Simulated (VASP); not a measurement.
# RbOs2 (I4/mmm) in VASP: relaxation of cell and atoms with PBE

Aim: the relaxation of cell and atoms of RbOs2 with PBE.

Everything below comes from runs of VASP 6.6.1. Logs are shortened: lines on timing, memory, paths and dates and some standing lists are left out, and cuts for length are marked.

## (1) The cell of the first run

It takes space group I4/mmm (No. 139, tetragonal). The conventional cell has a = 4.340 Å, b = 4.340 Å, c = 7.988 Å, α = 90.00°, β = 90.00°, γ = 90.00°. Rb (site symmetry 4/mmm) has 10 Os at 2.90 to 3.26 Å within 3.8 Å. Os (site symmetry 4mm) has 1 Os at 2.19 Å and 1 Rb at 2.90 Å within 2.9 Å.

## (2) Relaxation of cell and atoms, PBE

INCAR

```
SYSTEM = RbOs2
PREC     = Accurate       ! precision mode
ENCUT    = 600            ! plane-wave cutoff, eV
EDIFF    = 1E-7           ! SCF threshold, eV
ISMEAR   = 0              ! smearing method
SIGMA    = 0.1            ! smearing width, eV
LREAL    = .False.        ! projectors in reciprocal space
LASPH    = .True.         ! aspherical terms in the spheres
NELM     = 100            ! most SCF steps
ALGO     = Fast           ! electronic algorithm
ISIF     = 3              ! what is computed and relaxed
LWAVE    = .False.        ! write WAVECAR
LCHARG   = .False.        ! write CHGCAR
GGA      = PE             ! functional
IBRION   = 2              ! ionic algorithm
NSW      = 100            ! ionic steps
EDIFFG   = -0.01          ! ionic threshold
```

KPOINTS

```
regular mesh
0
Gamma
  16 16 16
  0 0 0
```

POSCAR

```
RbOs2
1.0
   -2.1700331721      2.1700331721      3.9938617853
    2.1700331721     -2.1700331721      3.9938617853
    2.1700331721      2.1700331721     -3.9938617853
Rb Os
1 2
Direct
    0.0000000000      0.0000000000      0.0000000000
    0.6372535646      0.6372535646      0.0000000000
    0.3627464354      0.3627464354      0.0000000000
```

Potentials or basis: VASP PAW PBE potentials, release 64 (Rb_sv, Os).

Started as:

```
> cat potpaw_PBE.64/Rb_sv/POTCAR potpaw_PBE.64/Os/POTCAR > POTCAR
> mpirun -np 1 vasp_std > vasp.out
```

OUTCAR:

```text
SYSTEM = RbOs2
   PREC = Accurate
   ENCUT = 600
   EDIFF = 1E-7
   ISMEAR = 0
   LREAL = .False.
   LASPH = .True.
   NELM = 100
   ISIF = 3
   GGA = PE
   IBRION = 2
   NSW = 100
   EDIFFG = -0.01

 ion  position               nearest neighbor table
   1  0.000  0.000  0.000-   2 2.90   3 2.90   2 3.26   3 3.26   2 3.26   2 3.26   2 3.26   3 3.26
                             3 3.26   3 3.26
   2  0.637  0.637  0.000-   3 2.19   1 2.90   1 3.26   1 3.26   1 3.26   1 3.26
   3  0.363  0.363  0.000-   2 2.19   1 2.90   1 3.26   1 3.26   1 3.26   1 3.26

  LATTYP: Found a body centered tetragonal cell.
 ALAT       =     4.3400663442
 C/A-ratio  =     1.8404611674

  Lattice vectors:

 A1 = (  -2.1700331721,   2.1700331721,   3.9938617853)
 A2 = (   2.1700331721,  -2.1700331721,   3.9938617853)
 A3 = (   2.1700331721,   2.1700331721,  -3.9938617853)

Analysis of symmetry for initial positions (statically):
=====================================================================
 Subroutine PRICEL returns:
 Original cell was already a primitive cell.

 Routine SETGRP: Setting up the symmetry group for a
 body centered tetragonal supercell.

 Subroutine GETGRP returns: Found 16 space group operations
 (whereof 16 operations were pure point group operations)
 out of a pool of 16 trial point group operations.

The static configuration has the point symmetry D_4h.

Analysis of symmetry for dynamics (positions and initial velocities):
=====================================================================
 Subroutine PRICEL returns:
 Original cell was already a primitive cell.

 Routine SETGRP: Setting up the symmetry group for a
 body centered tetragonal supercell.

 Subroutine GETGRP returns: Found 16 space group operations
 (whereof 16 operations were pure point group operations)
 out of a pool of 16 trial point group operations.

The dynamic configuration has the point symmetry D_4h.

 Subroutine INISYM returns: Found 16 space group operations
 (whereof 16 operations are pure point group operations),
 and found     1 'primitive' translations

----------------------------------------------------------------------------------------

                                     Primitive cell

  volume of cell :      75.2291

  direct lattice vectors                    reciprocal lattice vectors
    -2.170033172  2.170033172  3.993861785     0.000000000  0.230411224  0.125192114
     2.170033172 -2.170033172  3.993861785     0.230411224  0.000000000  0.125192114
     2.170033172  2.170033172 -3.993861785     0.230411224  0.230411224  0.000000000

  length of vectors
     5.036766810  5.036766810  5.036766810     0.262225852  0.262225852  0.325850678

  position of ions in fractional coordinates (direct lattice)
     0.000000000  0.000000000  0.000000000
     0.637253565  0.637253565  0.000000000
     0.362746435  0.362746435  0.000000000

  ion indices of the primitive-cell ions
   primitive index   ion index
                 1           1
                 2           2
                 3           3

----------------------------------------------------------------------------------------

 KPOINTS: regular mesh

Automatic generation of k-mesh.
 Grid dimensions read from file:
 generate k-points for:   16   16   16

 Generating k-lattice:

  Cartesian coordinates                     Fractional coordinates (reciprocal lattice)
     0.000000000  0.014400702  0.007824507     0.062500000  0.000000000 -0.000000000
     0.014400702  0.000000000  0.007824507     0.000000000  0.062500000 -0.000000000
     0.014400702  0.014400702  0.000000000     0.000000000  0.000000000  0.062500000

  Length of vectors
     0.016389116  0.016389116  0.020365667

  Shift w.r.t. Gamma in fractional coordinates (k-lattice)
     0.000000000  0.000000000  0.000000000

 Subroutine IBZKPT returns following result:
 ===========================================

 Found    349 irreducible k-points:

 Following reciprocal coordinates:
            Coordinates               Weight
  0.000000  0.000000  0.000000      1.000000
  0.062500 -0.000000  0.000000      8.000000
  0.125000 -0.000000  0.000000      8.000000
  0.187500  0.000000  0.000000      8.000000
  0.250000 -0.000000  0.000000      8.000000
  0.312500  0.000000 -0.000000      8.000000
[... 16 lines left out ...]
 -0.125000  0.062500 -0.000000     16.000000
 -0.062500  0.062500  0.000000      4.000000
 [... further k-points ...]
   k-points           NKPTS =    349   k-points in BZ     NKDIM =    349   number of bands    NBANDS=     16
   number of dos      NEDOS =    301   number of ions     NIONS =      3
   total plane-waves  NPLWV =  64000
   dimension x,y,z NGX =    40 NGY =   40 NGZ =   40
   dimension x,y,z NGXF=    80 NGYF=   80 NGZF=   80
   ions per type =               1   2
   NGX,Y,Z   is equivalent  to a cutoff of  13.20, 13.20, 13.20 a.u.
   NGXF,Y,Z  is equivalent  to a cutoff of  26.41, 26.41, 26.41 a.u.
 SYSTEM =  RbOs2
   PREC   = accura    normal or accurate (medium, high low for compatibility)
   ISTART =      0    job   : 0-new  1-cont  2-samecut
   ICHARG =      2    charge: 1-file 2-atom 10-const
   ISPIN  =      1    spin polarized calculation?
   LNONCOLLINEAR =      F non collinear calculations
   LSORBIT =      F    spin-orbit coupling
   LASPH  =      T    aspherical Exc in radial PAW
   ENCUT  =  600.0 eV  44.10 Ry    6.64 a.u.  10.06 10.06 10.06*2*pi/ulx,y,z
   NELM   =    100;   NELMIN=  2; NELMDL= -5     # of ELM steps
   EDIFF  = 0.1E-06   stopping-criterion for ELM
   LREAL  =      F    real-space projection
   EDIFFG = -.1E-01   stopping-criterion for IOM
   NSW    =    100    number of steps for IOM
   IBRION =      2    ionic relax: 0-MD 1-quasi-New 2-CG
   NFREE  =      1    steps in history (QN), initial steepest desc. (CG)
   ISIF   =      3    stress and relaxation
   ISYM   =      2    0-nonsym 1-usesym 2-fastsym
   POTIM  = 0.5000    time-step for ionic-motion
   TEBEG  =    0.0;   TEEND  =   0.0 temperature during run
   PSTRESS=    0.0 pullay stress
   NELECT =      25.0000    total number of electrons
   NUPDOWN=      -1.0000    fix difference up-down
   EMIN   =  10.00;   EMAX   =-10.00  energy-range for DOS
   EFERMI =   0.00;   METHOD = LEGACY
   ISMEAR =     0;   SIGMA  =   0.10  broadening in eV -4-tet -1-fermi 0-gaus
   EFERMI_NEDOS =   21; number of points for ismear=-14 and -15
   IALGO  =     68    algorithm
   IMIX   =      4    mixing-type and parameters
     AMIX     =   0.40;   BMIX     =  1.00
     AMIX_MAG =   1.60;   BMIX_MAG =  1.00
  volume/ion in A,a.u.               =      25.08       169.22
  Fermi-wavevector in a.u.,A,eV,Ry     =   1.133947  2.142850 17.494871  1.285837
  Thomas-Fermi vector in A             =   2.270651
   LORBIT       =      0    0 simple, 1 ext, 2 COOP (PROOUT), +10 PAW based schemes
   GGA     = PE    functional components
   LHFCALC =     F    Hartree Fock is set to
   AEXX    =    0.0000 exact exchange contribution
   IVDW    =     0    specifies the selected vdW correction
   LEPSILON=     F    determine dielectric tensor
   LRPA    =     F    only Hartree local field effects (RPA)
 conjugate gradient relaxation of ions
 non-spin polarized calculation
 RMM-DIIS sequential band-by-band and
 Gauss-broadening in eV      SIGMA  =   0.10
  energy-cutoff  :      600.00
  volume of cell :       75.23
 maximum number of plane-waves:      2548
   NGX = 21   NGY = 21   NGZ = 21

--------------------------------------- Ionic step        1  -------------------------------------------

 number of electron      25.0000001 magnetization

 Free energy of the ion-electron system (eV)
  ---------------------------------------------------
  ext. energy  EPLUGINS =         0.00000000
  ---------------------------------------------------
  free energy    TOTEN  =       -15.39646971 eV

  energy without entropy =      -15.36156755  energy(sigma->0) =      -15.37901863

------------------------ aborting loop because EDIFF is reached ----------------------------------------

  FORCE on cell =-STRESS in cart. coord.  units (eV):
  Direction    XX          YY          ZZ          XY          YZ          ZX
  --------------------------------------------------------------------------------------
  -------------------------------------------------------------------------------------
  Total        0.0282148      0.0282148     -0.4920777      0.0000000      0.0000000      0.0000000
  in kB        0.6009000      0.6009000    -10.4799332      0.0000000      0.0000000      0.0000000
  external PRESSURE =      -3.0927111 kB  Pullay stress =       0.0000000 kB

 VOLUME and BASIS-vectors are now :
 -----------------------------------------------------------------------------
  energy-cutoff  :      600.00
  volume of cell :       75.23
      direct lattice vectors                 reciprocal lattice vectors
    -2.170033172  2.170033172  3.993861785     0.000000000  0.230411224  0.125192114
     2.170033172 -2.170033172  3.993861785     0.230411224  0.000000000  0.125192114
     2.170033172  2.170033172 -3.993861785     0.230411224  0.230411224  0.000000000
[... 112 lines left out ...]
 POSITION                                       TOTAL-FORCE (eV/Angst)
 -----------------------------------------------------------------------------------
      0.00000      0.00000      0.00000        -0.000000     -0.000000     -0.000000
      2.17027      2.17027      1.09253         0.000000      0.000000      0.011302
      2.17027      2.17027     -1.09253        -0.000000     -0.000000     -0.011302
 -----------------------------------------------------------------------------------
    total drift:                               -0.000000     -0.000000      0.000000

  FREE ENERGIE OF THE ION-ELECTRON SYSTEM (eV)
  ---------------------------------------------------
  free  energy   TOTEN  =       -15.3972119682 eV

  energy  without entropy=      -15.3622303634  energy(sigma->0) =      -15.37972117

--------------------------------------- Ionic step        5  -------------------------------------------

 number of electron      25.0000001 magnetization

 Free energy of the ion-electron system (eV)
  ---------------------------------------------------
  ext. energy  EPLUGINS =         0.00000000
  ---------------------------------------------------
  free energy    TOTEN  =       -15.39730208 eV

  energy without entropy =      -15.36217835  energy(sigma->0) =      -15.37974021

 E-fermi :   3.0257     XC(G=0): -10.2891

 val. band max:        3.0256044388   @ k =   0.1875   0.1250   0.0625
 cond. band min:       3.0267151214   @ k =  -0.1250  -0.4375   0.1250
 fundamental gap:      0.0011106826
 Fermi energy:         3.0256892395

 k-point     1 :       0.0000    0.0000    0.0000
  band No.  band energies     occupation
      1     -23.3753      2.00000
      2      -8.1311      2.00000
      3      -7.4811      2.00000
      4      -7.4811      2.00000
      5      -2.5139      2.00000
      6      -0.8258      2.00000
[... 8 lines left out ...]
     15       3.4540      0.00000
     16       5.8360      0.00000
[... 419 lines left out ...]
 k-point    24 :      -0.0625    0.0625    0.0000
  band No.  band energies     occupation
      1     -23.3739      2.00000
      2      -8.1296      2.00000
      3      -7.5064      2.00000
      4      -7.4921      2.00000
      5      -2.4476      2.00000
      6      -0.7862      2.00000
[... 8 lines left out ...]
     15       3.5425      0.00000
     16       5.9299      0.00000

 [... further k-points ...]
[... 5 lines left out ...]
  --------------------------------------------------------------------------------------
  -------------------------------------------------------------------------------------
  Total        0.0196910      0.0196910      0.0121883      0.0000000      0.0000000      0.0000000
  in kB        0.4194045      0.4194045      0.2596035      0.0000000      0.0000000      0.0000000
  external PRESSURE =       0.3661375 kB  Pullay stress =       0.0000000 kB

 VOLUME and BASIS-vectors are now :
 -----------------------------------------------------------------------------
  energy-cutoff  :      600.00
  volume of cell :       75.22
      direct lattice vectors                 reciprocal lattice vectors
    -2.172341053  2.172341053  3.985003973     0.000000000  0.230166437  0.125470389
     2.172341053 -2.172341053  3.985003973     0.230166437  0.000000000  0.125470389
     2.172341053  2.172341053 -3.985003973     0.230166437  0.230166437  0.000000000

 POSITION                                       TOTAL-FORCE (eV/Angst)
 -----------------------------------------------------------------------------------
      0.00000      0.00000     -0.00000         0.000000      0.000000     -0.000000
      0.00000      0.00000      5.07741        -0.000000     -0.000000      0.000013
      0.00000      0.00000      2.89260         0.000000      0.000000     -0.000013
 -----------------------------------------------------------------------------------
    total drift:                                0.000000      0.000000     -0.000000

  FREE ENERGIE OF THE ION-ELECTRON SYSTEM (eV)
  ---------------------------------------------------
  free  energy   TOTEN  =       -15.3973020754 eV

  energy  without entropy=      -15.3621783455  energy(sigma->0) =      -15.37974021

 reached required accuracy - stopping structural energy minimisation
```

Run time: 58 min. Hardware: 1 thread of Oxide Virtual Turin-like, shared host; peak memory 0.65 GiB.

Results:

| Quantity | Value |
| --- | --- |
| Free energy | -15.3973 eV |
| Energy gained by relaxing | 0.3 meV/atom |
| Ionic steps | 5 |
| Pressure after relaxing | 0.0 GPa |
| Band gap on the k mesh | zero (an odd number of electrons rules out a gap without spin polarisation) |

The path:
| step | energy change (eV) | largest force (eV/Å) | pressure (GPa) | volume (Å³) |
| --- | --- | --- | --- | --- |
| 1 | 0.0000 | 0.1570 | -0.31 | 75.23 |
| 2 | 0.0077 | 0.6087 | 1.50 | 74.70 |
| 3 | -0.0007 | 0.0075 | 0.09 | 75.11 |
| 4 | -0.0007 | 0.0113 | 0.09 | 75.10 |
| 5 | -0.0008 | 0.0000 | 0.04 | 75.22 |

Final structure:
```yaml
crystal:
  lattice:
    - [-2.17234, 2.17234, 3.98500]
    - [2.17234, -2.17234, 3.98500]
    - [2.17234, 2.17234, -3.98500]
  atoms:
    - { symbol: Rb, position: [0.00000, 0.00000, 0.00000] }
    - { symbol: Os, position: [0.63706, 0.63706, 0.00000] }
    - { symbol: Os, position: [0.36294, 0.36294, 0.00000] }
```

Caveat: spin-orbit coupling is left out, which moves the levels of the heavy elements.
